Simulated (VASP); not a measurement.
Here is a VASP 6.6.1 calculation.

Contents of INCAR:

```
PREC = Accurate
ENCUT = 520
EDIFF = 1E-6
ISMEAR = -1
SIGMA = 0.1
LREAL = False
LASPH = True
NELM = 80
ALGO = Normal
ISIF = 2
LWAVE = False
LCHARG = False
GGA = PE
NBANDS = 10
```

File KPOINTS:

```
regular mesh
0
Gamma
  18 18 13
```

Contents of POSCAR:

```
LiBe
1.0
    2.2098525043      0.0000000000      0.0000000000
    0.0000000000      2.2098525043      0.0000000000
    0.0000000000      0.0000000000      3.8962501420
Li Be
1 1
Direct
    0.0000000000      0.0000000000      0.0000000000
    0.5000000000      0.5000000000      0.5000000000
```

Potentials or basis: VASP PAW PBE potentials, release 64 (Li_sv, Be).

Command:

```console
$ cat potpaw_PBE.64/Li_sv/POTCAR potpaw_PBE.64/Be/POTCAR > POTCAR
$ mpirun -np 1 vasp_std > vasp.out
```

Question: Estimate the band gap on the k mesh.

Answer: Zero (an odd number of electrons rules out a gap without spin polarisation).

The PBE single point behind this (2 atoms in its input) took 20 s on one MPI rank of Intel Xeon 8481C. The host was shared, so the time is rough.
